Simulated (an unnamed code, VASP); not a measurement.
## SnS2: VASP beside the unnamed code

POSCAR

```
SnS2
1.0
    3.6973623546      0.0000000000      0.0000000000
   -1.8486811773      3.2020097261      0.0000000000
    0.0000000000      0.0000000000      6.0213986655
Sn S
1 2
Direct
    0.0000000000      0.0000000000      0.0000000000
    0.3333333333      0.6666666667      0.2414657988
    0.6666666667      0.3333333333      0.7585342012
```

Contents of INCAR.step1:

```
SYSTEM = SnS2
PREC = Accurate
ENCUT = 400
EDIFF = 1E-5
ISMEAR = 0
SIGMA = 0.01
LREAL = .FALSE.
LASPH = .TRUE.
NELM = 120
ALGO = Normal
ISIF = 2
LWAVE = .TRUE.
LCHARG = .FALSE.
NBANDS = 20
GGA = PE
GGA_COMPAT = .FALSE.
KPAR = 4
```

Contents of INCAR.step2:

```
SYSTEM = SnS2
PREC = Accurate
ENCUT = 400
EDIFF = 1E-6
ISMEAR = 0
SIGMA = 0.01
LREAL = .FALSE.
LASPH = .TRUE.
NELM = 120
ALGO = Normal
ISIF = 2
LWAVE = .FALSE.
LCHARG = .FALSE.
GGA = PE
LHFCALC = .TRUE.
HFSCREEN = 0.2079
PRECFOCK = Normal
NBANDS = 20
ISTART = 1
GGA_COMPAT = .FALSE.
KPAR = 4
```

File KPOINTS:

```
Automatic mesh
0
G
  6 6 4
  0 0 0
```

Input for the unnamed code:

```yaml
crystal:
  lattice:
    - [3.6973623546, 0.0, 0.0]
    - [-1.8486811773, 3.2020097261, 0.0]
    - [0.0, 0.0, 6.0213986655]
  atoms:
    - { symbol: Sn, position: [0.0, 0.0, 0.0] }
    - { symbol: S, position: [0.3333333333, 0.6666666667, 0.2414657988] }
    - { symbol: S, position: [0.6666666667, 0.3333333333, 0.7585342012] }
kpoints:
  mp_grid: { grid: [6, 6, 4] }
  band_path:
    path:
      - [0.0, 0.0, 0.0]
      - [0.5, 0.0, 0.0]
      - [0.3333333333, 0.3333333333, 0.0]
      - [0.0, 0.0, 0.5]
      - [0.5, 0.0, 0.5]
      - [0.3333333333, 0.3333333333, 0.5]
      - [0.0, -0.5, 0.25]
      - [0.0, 0.466146, 0.315104]
    npoints: 1
hamiltonian:
  xc: hse06
scf:
  occupations: { method: fixed }
  n_extra_bands: 4
output:
  forces: true
  stress: true
  eigenvalues: true
```

Change from the starting cell: hydrostatic strain +1.0%.

Alike in both runs: task single point; functional HSE06; k mesh 6 × 6 × 4; no spin polarisation.

|  | VASP | unnamed code |
| --- | --- | --- |
| version | VASP 6.6.1 | unnamed code |
| potentials or method | VASP PAW PBE potentials, release 64 (Sn_d, S) | plane waves, PAW |
| plane-wave cutoff (eV) | 400 | 420 |
| occupations | gaussian, width 0.01 eV | fixed |
| valence electrons in the cell | 26 | 26 |

|  | VASP | unnamed code | unnamed code less VASP |
| --- | --- | --- | --- |
| gap on the k mesh at the Fermi level (eV) | 2.36 | 2.35 | -0.008 |
| pressure (GPa) | -1.6 | -1.4 | +0.17 |
| traceless stress, the component that is largest in VASP (GPa) | 0.90 | 0.88 | -0.024 |
| rms of the force components (eV/Å) | 0.131 | 0.126 | -0.0047 |

Atom by atom the forces differ by 0.005 eV/Å (rms over components). The unnamed code's warnings: stress exchange threshold loose, stress scf threshold loose.

How long it took:

- unnamed code: 21 s of wall time on 1 NVIDIA H100 GPU, with 2 threads of an AMD EPYC 7R13 (Zen 3).

Each run was timed once on a shared host, so it is rough. A time includes anything else that the run computed. The unnamed code was a development build. These times show the scale of the cost.
